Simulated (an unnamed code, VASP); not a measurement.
**Al5Cu3: VASP beside the unnamed code**

```
Al Cu
1.0
     3.91667    0.00000    0.00000
     0.00000    3.91667    0.00000
     0.00000    0.00000    7.53144
Al Cu
5 3
Direct
  0.00000 0.50000 0.26623
  0.00000 0.50000 0.73377
  0.50000 0.00000 0.26623
  0.50000 0.00000 0.73377
  0.00000 0.00000 0.00000
  0.00000 0.00000 0.50000
  0.50000 0.50000 0.00000
  0.50000 0.50000 0.50000
```

Alike in both runs: task single point; functional r2SCAN; k mesh 8 × 8 × 4; occupations gaussian, width 0.1 eV; no spin polarisation.

```csv
,VASP,unnamed code
version,VASP 6.6.1,unnamed code
potentials or method,"VASP PAW PBE potentials, release 64 (Al, Cu)","scalar-relativistic, plane waves, PAW"
plane-wave cutoff (eV),660,500
valence electrons in the cell,48,72
```

VASP gave:

- gap on the k mesh at the Fermi level (eV): none
- pressure (GPa): -3.6
- traceless stress, the component that is largest in VASP (GPa): 0.08
- rms of the force components (eV/Å): 0.018

Q: What did the unnamed code give for the same quantities?

A: gap on the k mesh at the Fermi level (eV): none; pressure (GPa): -3.5; traceless stress, the component that is largest in VASP (GPa): 0.08; rms of the force components (eV/Å): 0.023.

VASP's potentials were made for PBE, not for r2SCAN. Atom by atom the forces differ by 0.005 eV/Å (rms over components). A gap of «none» marks a metal or a gap that the smearing closes. VASP's potentials hold 48 valence electrons a cell and the unnamed code's 72, so a difference there can come from the potentials and not from the codes.

How long it took:

|  | VASP | unnamed code |
| --- | --- | --- |
| wall time | not given | 33 s |
| run on | 1 core | 1 thread |
| processor | virtual AMD Turin | Arm Neoverse V2 |
| launch command | `mpirun -np 1 vasp_std > vasp.out` | `dft run input.yaml --threads 1 --pin off --max-ram 2560MiB --backend cpu --events-out ev --progress --plain --runs-dir out` |

Each time is that of a single run on a host shared with other jobs, which can slow it. A run may also have computed things that aren't shown. The unnamed code was a development build.
